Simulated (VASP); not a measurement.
Set up this calculation in VASP 6.6.1, as the native input.

```yaml
Task: single point
Functional: LDA
Potentials_or_basis: VASP PAW LDA potentials, release 64 (Co)
Cutoff: 600 eV
k_mesh: 17 × 17 × 17
Occupations: fermi-dirac, width 0.05 eV
Spin: collinear spin, ferromagnetic start
Starting_moments: "[1.7] μB"
Dipole_correction: no
Further_INCAR_settings: ALGO = Normal; EDIFF = 1e-06; NBANDS = 14
```

The structure of Co lies in POSCAR:

```
Co
1.0
    2.2554270947      0.0000000000      0.0000000000
    0.0000000000      2.2554270947      0.0000000000
    0.0000000000      0.0000000000      2.2554270947
Co
1
Direct
    0.0000000000      0.0000000000      0.0000000000
```

This isn't the form of Co at room conditions, which is hcp.

The input as run:

INCAR

```
SYSTEM = Co
ALGO     = Normal         ! electronic algorithm
EDIFF    = 1E-6           ! SCF threshold, eV
ENCUT    = 600            ! plane-wave cutoff, eV
GGA      = CA             ! functional
GGA_COMPAT= .False.      
ISIF     = 2              ! what is computed and relaxed
ISMEAR   = -1             ! smearing method
ISPIN    = 2              ! spin polarisation
LASPH    = .True.         ! aspherical terms in the spheres
LCHARG   = .True.         ! write CHGCAR
LELF     = .True.         ! ELF
LMAXMIX  = 4              ! l up to which the mixer works
LORBIT   = 11             ! projections on sites
LREAL    = .False.        ! projectors in reciprocal space
LVHAR    = .True.       
LWAVE    = .False.        ! write WAVECAR
MAGMOM   = 1.7            ! initial moments
NBANDS   = 14             ! bands
NELM     = 200            ! most SCF steps
PREC     = Accurate       ! precision mode
SIGMA    = 0.05           ! smearing width, eV
```

KPOINTS

```
k-points
0
Gamma
  17 17 17
  0 0 0
```

Potentials or basis: VASP PAW LDA potentials, release 64 (Co).

Launch:

```console
$ cat potpaw_LDA.64/Co/POTCAR > POTCAR
$ mpirun -np 1 vasp_std > vasp.out
```

It gave:

```json
{"Pressure": "-1.7 GPa", "Net moment": "1.47 μB per cell", "Site moments": "Co +1.46 μB", "Valence electrons inside the program's atomic spheres": "Co 8.37"}
```

Wall time 42 s on 1 thread of Intel(R) Xeon(R) Processor (Emerald Rapids), with other jobs on the host, peak memory 0.16 GiB.
